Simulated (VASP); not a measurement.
# Ti6C (P6/mmm) in VASP: single point with PBE

Aim: the single point of Ti6C with PBE.

Everything below comes from runs of VASP 6.6.1. Logs are shortened: lines on timing, memory, paths and dates and some standing lists are left out, and cuts for length are marked.

## (1) The cell of the first run

It takes space group P6/mmm (No. 191, hexagonal). The conventional cell has a = 7.626 Å, b = 7.626 Å, c = 2.517 Å, α = 90.00°, β = 90.00°, γ = 120.00°. Ti (site symmetry m2m) has 5 Ti at 2.43 to 2.77 Å and 2 C at 2.73 Å within 3.2 Å. C (site symmetry 6/mmm) has 2 C at 2.52 Å and 12 Ti at 2.73 Å within 3.3 Å.

The cell was generated, and may not be a known phase.

## (2) Single point, PBE, collinear spin

INCAR reads:

```
SYSTEM = Ti6C
PREC = Accurate
ENCUT = 520
EDIFF = 1E-6
ISMEAR = 0
SIGMA = 0.1
LREAL = .False.
LASPH = .True.
NELM = 150
ALGO = Normal
ISIF = 2
LWAVE = .False.
LCHARG = .False.
ISPIN = 2
MAGMOM = 0.54 0.54 0.54 0.54 0.54 0.54 0
LORBIT = 11
LMAXMIX = 4
GGA = PE
NBANDS = 51
KPAR = 4
```

KPOINTS reads:

```
Automatic mesh
0
Gamma
  6 6 14
  0 0 0
```

POSCAR reads:

```
Ti6C
1.0
    7.6262348959      0.0000000000      0.0000000000
   -3.8131174479      6.6045131551      0.0000000000
    0.0000000000      0.0000000000      2.5171656788
Ti C
6 1
Direct
    0.3183995050      0.0000000000      0.5000000000
    0.0000000000      0.3183995050      0.5000000000
    0.6816004950      0.6816004950      0.5000000000
    0.6816004950      0.0000000000      0.5000000000
    0.0000000000      0.6816004950      0.5000000000
    0.3183995050      0.3183995050      0.5000000000
    0.0000000000      0.0000000000      0.0000000000
```

Potentials or basis: VASP PAW PBE potentials, release 64 (Ti_sv, C).

On the command line:

```console
$ cat potpaw_PBE.64/Ti_sv/POTCAR potpaw_PBE.64/C/POTCAR > POTCAR
$ mpirun -np 4 vasp_std > vasp.out
```

OUTCAR:

```text
SYSTEM = Ti6C
   PREC = Accurate
   ENCUT = 520
   EDIFF = 1E-6
   ISMEAR = 0
   LREAL = .False.
   LASPH = .True.
   NELM = 150
   ISIF = 2
   ISPIN = 2
   LORBIT = 11
   GGA = PE

 ion  position               nearest neighbor table
   1  0.318  0.000  0.500-   6 2.43   5 2.43   4 2.77
   2  0.000  0.318  0.500-   6 2.43   4 2.43   5 2.77
   3  0.682  0.682  0.500-   4 2.43   5 2.43   6 2.77
   4  0.682  0.000  0.500-   3 2.43   2 2.43   1 2.77
   5  0.000  0.682  0.500-   3 2.43   1 2.43   2 2.77
   6  0.318  0.318  0.500-   1 2.43   2 2.43   3 2.77
   7  0.000  0.000  0.000-

  LATTYP: Found a hexagonal cell.
 ALAT       =     7.6262348959
 C/A-ratio  =     0.3300666336

  Lattice vectors:

 A1 = (   7.6262348959,   0.0000000000,   0.0000000000)
 A2 = (  -3.8131174479,   6.6045131551,   0.0000000000)
 A3 = (   0.0000000000,   0.0000000000,   2.5171656788)

Analysis of symmetry for initial positions (statically):
=====================================================================
 Subroutine PRICEL returns:
 Original cell was already a primitive cell.

 Routine SETGRP: Setting up the symmetry group for a
 hexagonal supercell.

 Subroutine GETGRP returns: Found 24 space group operations
 (whereof 24 operations were pure point group operations)
 out of a pool of 24 trial point group operations.

The static configuration has the point symmetry D_6h.

Analysis of symmetry for dynamics (positions and initial velocities):
=====================================================================
 Subroutine PRICEL returns:
 Original cell was already a primitive cell.

 Routine SETGRP: Setting up the symmetry group for a
 hexagonal supercell.

 Subroutine GETGRP returns: Found 24 space group operations
 (whereof 24 operations were pure point group operations)
 out of a pool of 24 trial point group operations.

The dynamic configuration has the point symmetry D_6h.

Analysis of structural, dynamic, and magnetic symmetry:
=====================================================================
 Subroutine PRICEL returns:
 Original cell was already a primitive cell.

 Routine SETGRP: Setting up the symmetry group for a
 hexagonal supercell.

 Subroutine GETGRP returns: Found 24 space group operations
 (whereof 24 operations were pure point group operations)
 out of a pool of 24 trial point group operations.

The overall configuration has the point symmetry D_6h.

 Subroutine INISYM returns: Found 24 space group operations
 (whereof 24 operations are pure point group operations),
 and found     1 'primitive' translations

----------------------------------------------------------------------------------------

                                     Primitive cell

  volume of cell :     126.7835

  direct lattice vectors                    reciprocal lattice vectors
     7.626234896  0.000000000  0.000000000     0.131126305  0.075705807  0.000000000
    -3.813117448  6.604513155  0.000000000     0.000000000  0.151411615  0.000000000
     0.000000000  0.000000000  2.517165679     0.000000000  0.000000000  0.397272221

  length of vectors
     7.626234896  7.626234896  2.517165679     0.151411615  0.151411615  0.397272221

  position of ions in fractional coordinates (direct lattice)
     0.318399505  0.000000000  0.500000000
     0.000000000  0.318399505  0.500000000
     0.681600495  0.681600495  0.500000000
     0.681600495  0.000000000  0.500000000
     0.000000000  0.681600495  0.500000000
     0.318399505  0.318399505  0.500000000
     0.000000000  0.000000000  0.000000000

  ion indices of the primitive-cell ions
   primitive index   ion index
                 1           1
                 2           2
                 3           3
                 4           4
                 5           5
                 6           6
[... 32 lines left out ...]
  0.333333  0.000000  0.000000      6.000000
  0.500000  0.000000  0.000000      3.000000
  0.166667  0.166667  0.000000      6.000000
  0.333333  0.166667  0.000000     12.000000
[... 16 lines left out ...]
  0.166667  0.000000  0.214286     12.000000
  0.333333  0.000000  0.214286     12.000000
 [... further k-points ...]
   k-points           NKPTS =     56   k-points in BZ     NKDIM =     56   number of bands    NBANDS=     51
   number of dos      NEDOS =    301   number of ions     NIONS =      7
   total plane-waves  NPLWV =  72000
   dimension x,y,z NGX =    60 NGY =   60 NGZ =   20
   dimension x,y,z NGXF=   120 NGYF=  120 NGZF=   40
   ions per type =               6   1
   NGX,Y,Z   is equivalent  to a cutoff of  13.08, 13.08, 13.21 a.u.
   NGXF,Y,Z  is equivalent  to a cutoff of  26.16, 26.16, 26.42 a.u.
 SYSTEM =  Ti6C
   PREC   = accura    normal or accurate (medium, high low for compatibility)
   ISTART =      0    job   : 0-new  1-cont  2-samecut
   ICHARG =      2    charge: 1-file 2-atom 10-const
   ISPIN  =      2    spin polarized calculation?
   LNONCOLLINEAR =      F non collinear calculations
   LSORBIT =      F    spin-orbit coupling
   LASPH  =      T    aspherical Exc in radial PAW
   ENCUT  =  520.0 eV  38.22 Ry    6.18 a.u.  14.18 14.18  4.68*2*pi/ulx,y,z
   NELM   =    150;   NELMIN=  2; NELMDL= -5     # of ELM steps
   EDIFF  = 0.1E-05   stopping-criterion for ELM
   LREAL  =      F    real-space projection
   EDIFFG = 0.1E-04   stopping-criterion for IOM
   NSW    =      0    number of steps for IOM
   IBRION =     -1    ionic relax: 0-MD 1-quasi-New 2-CG
   NFREE  =      0    steps in history (QN), initial steepest desc. (CG)
   ISIF   =      2    stress and relaxation
   ISYM   =      2    0-nonsym 1-usesym 2-fastsym
   POTIM  = 0.5000    time-step for ionic-motion
   TEBEG  =    0.0;   TEEND  =   0.0 temperature during run
   PSTRESS=    0.0 pullay stress
   NELECT =      76.0000    total number of electrons
   NUPDOWN=      -1.0000    fix difference up-down
   EMIN   =  10.00;   EMAX   =-10.00  energy-range for DOS
   EFERMI =   0.00;   METHOD = LEGACY
   ISMEAR =     0;   SIGMA  =   0.10  broadening in eV -4-tet -1-fermi 0-gaus
   EFERMI_NEDOS =   21; number of points for ismear=-14 and -15
   IALGO  =     38    algorithm
   IMIX   =      4    mixing-type and parameters
     AMIX     =   0.40;   BMIX     =  1.00
     AMIX_MAG =   1.60;   BMIX_MAG =  1.00
  volume/ion in A,a.u.               =      18.11       122.23
  Fermi-wavevector in a.u.,A,eV,Ry     =   1.380358  2.608499 25.924384  1.905388
  Thomas-Fermi vector in A             =   2.505243
   LORBIT       =     11    0 simple, 1 ext, 2 COOP (PROOUT), +10 PAW based schemes
   GGA     = PE    functional components
   LHFCALC =     F    Hartree Fock is set to
   AEXX    =    0.0000 exact exchange contribution
   IVDW    =     0    specifies the selected vdW correction
   LEPSILON=     F    determine dielectric tensor
   LRPA    =     F    only Hartree local field effects (RPA)
 spin polarized calculation
 Gauss-broadening in eV      SIGMA  =   0.10
  energy-cutoff  :      520.00
  volume of cell :      126.78
 maximum number of plane-waves:      3442
 NGX is ok and might be reduce to    60

 number of electron      75.9999995 magnetization       0.0098026

 number of electron      75.9999995 magnetization      -0.0016479

 Free energy of the ion-electron system (eV)
  ---------------------------------------------------
  ext. energy  EPLUGINS =         0.00000000
  ---------------------------------------------------
  free energy    TOTEN  =       -46.38692051 eV

  energy without entropy =      -46.33507990  energy(sigma->0) =      -46.36100021

 E-fermi :   6.4609     XC(G=0): -10.6677

 val. band max:        6.4538923196   @ k =   0.3333   0.3333   0.0000
 cond. band min:       6.4618247580   @ k =   0.5000   0.0000   0.2857
 fundamental gap:      0.0079324384
 Fermi energy:         6.4609103038

 spin component 1

 k-point     1 :       0.0000    0.0000    0.0000
  band No.  band energies     occupation
      1     -50.1200      1.00000
      2     -50.0134      1.00000
      3     -50.0134      1.00000
      4     -49.9037      1.00000
      5     -49.9037      1.00000
      6     -49.7937      1.00000
[... 1261 lines left out ...]
     49       8.6597      0.00000
     50       8.6973      0.00000

 [... further k-points ...]

 spin component 2

 k-point     1 :       0.0000    0.0000    0.0000
  band No.  band energies     occupation
      1     -50.1202      1.00000
      2     -50.0136      1.00000
      3     -50.0136      1.00000
      4     -49.9039      1.00000
      5     -49.9039      1.00000
      6     -49.7939      1.00000
[... 1261 lines left out ...]
     49       8.6595      0.00000
     50       8.6971      0.00000

 [... further k-points ...]

 [bands above 50 left out]

------------------------ aborting loop because EDIFF is reached ----------------------------------------

  FORCE on cell =-STRESS in cart. coord.  units (eV):
  Direction    XX          YY          ZZ          XY          YZ          ZX
  --------------------------------------------------------------------------------------
  -------------------------------------------------------------------------------------
  Total       -0.0100826     -0.0100826     -0.0963984     -0.0000000      0.0000000     -0.0000000
  in kB       -0.1274146     -0.1274146     -1.2181974     -0.0000000      0.0000000     -0.0000000
  external PRESSURE =      -0.4910089 kB  Pullay stress =       0.0000000 kB

 VOLUME and BASIS-vectors are now :
 -----------------------------------------------------------------------------
  energy-cutoff  :      520.00
  volume of cell :      126.78
      direct lattice vectors                 reciprocal lattice vectors
     7.626234896  0.000000000  0.000000000     0.131126305  0.075705807  0.000000000
    -3.813117448  6.604513155  0.000000000     0.000000000  0.151411615  0.000000000
     0.000000000  0.000000000  2.517165679     0.000000000  0.000000000  0.397272221

 POSITION                                       TOTAL-FORCE (eV/Angst)
 -----------------------------------------------------------------------------------
      2.42819      0.00000      1.25858         0.018632     -0.000000      0.000000
     -1.21409      2.10287      1.25858        -0.009316      0.016136      0.000000
      2.59902      4.50164      1.25858        -0.009316     -0.016136      0.000000
      5.19805      0.00000      1.25858        -0.018632     -0.000000     -0.000000
     -2.59902      4.50164      1.25858         0.009316     -0.016136     -0.000000
      1.21409      2.10287      1.25858         0.009316      0.016136     -0.000000
      0.00000      0.00000      0.00000         0.000000     -0.000000      0.000000
 -----------------------------------------------------------------------------------
    total drift:                                0.000000      0.000000      0.000000

  FREE ENERGIE OF THE ION-ELECTRON SYSTEM (eV)
  ---------------------------------------------------
  free  energy   TOTEN  =       -46.3869205108 eV

  energy  without entropy=      -46.3350799002  energy(sigma->0) =      -46.36100021

 total charge

# of ion       s       p       d       tot
------------------------------------------
    1        2.256   6.067   2.124  10.446
    2        2.256   6.067   2.124  10.446
    3        2.256   6.067   2.124  10.446
    4        2.256   6.067   2.124  10.446
    5        2.256   6.067   2.124  10.446
    6        2.256   6.067   2.124  10.446
    7        0.901   1.175   0.000   2.076
--------------------------------------------------
tot         14.436  37.575  12.742  64.752

 magnetization (x)

# of ion       s       p       d       tot
------------------------------------------
    1        0.000  -0.000  -0.000  -0.000
    2        0.000  -0.000  -0.000  -0.000
    3        0.000  -0.000  -0.000  -0.000
    4        0.000  -0.000  -0.000  -0.000
    5        0.000  -0.000  -0.000  -0.000
    6        0.000  -0.000  -0.000  -0.000
    7       -0.000  -0.000   0.000  -0.000
--------------------------------------------------
tot          0.000  -0.000  -0.001  -0.001
```

Run time: 7.3 min. Hardware: 4 MPI ranks of Oxide Virtual Turin-like, shared host; peak memory 0.61 GiB.

Results:

```
Free energy                                           : -46.3869 eV
Pressure                                              : 0.0 GPa
Largest force                                         : 0.019 eV/Å
Band gap on the k mesh                                : zero (filled and empty bands overlap)
Net moment                                            : 0.00 μB per cell
Valence electrons inside the program's atomic spheres : Ti 10.45; C 2.08
```

Forces in eV/Å, atoms in the order of the input:
```
Ti   0.019  0.000  0.000
Ti  -0.009  0.016  0.000
Ti  -0.009 -0.016  0.000
Ti  -0.019  0.000  0.000
Ti   0.009 -0.016  0.000
Ti   0.009  0.016  0.000
C    0.000  0.000  0.000
```

Levels at points of the mesh, in eV from the Fermi level:
Spin up:
| k point | band 36 | band 37 | band 38 | band 39 | band 40 | band 41 |
| --- | --- | --- | --- | --- | --- | --- |
| (0.00, 0.00, 0.00) | -0.41 | -0.41 | -0.34 | -0.32 | -0.32 | 0.36 |
| (0.50, 0.00, 0.00) | -0.88 | -0.60 | -0.51 | -0.31 | -0.25 | -0.01 |
| (0.00, 0.00, 0.50) | -0.24 | 0.73 | 0.73 | 0.76 | 0.76 | 0.79 |
| (0.50, 0.00, 0.50) | 0.03 | 0.25 | 0.32 | 0.50 | 0.67 | 0.75 |
Spin down:
```tsv
k point	band 34	band 35	band 36	band 37	band 38	band 39	band 40	band 41	band 42	band 43
(0.00, 0.00, 0.00)	-1.36	-0.58	-0.41	-0.41	-0.34	-0.32	-0.32	0.36	0.36	0.85
(0.50, 0.00, 0.00)	-1.03	-1.00	-0.88	-0.60	-0.51	-0.31	-0.25	-0.01	0.14	0.58
(0.00, 0.00, 0.50)	-0.62	-0.52	-0.24	0.73	0.73	0.76	0.76	0.79	0.79	1.39
(0.50, 0.00, 0.50)	-0.26	-0.16	0.03	0.25	0.31	0.50	0.67	0.75	0.78	0.82
```
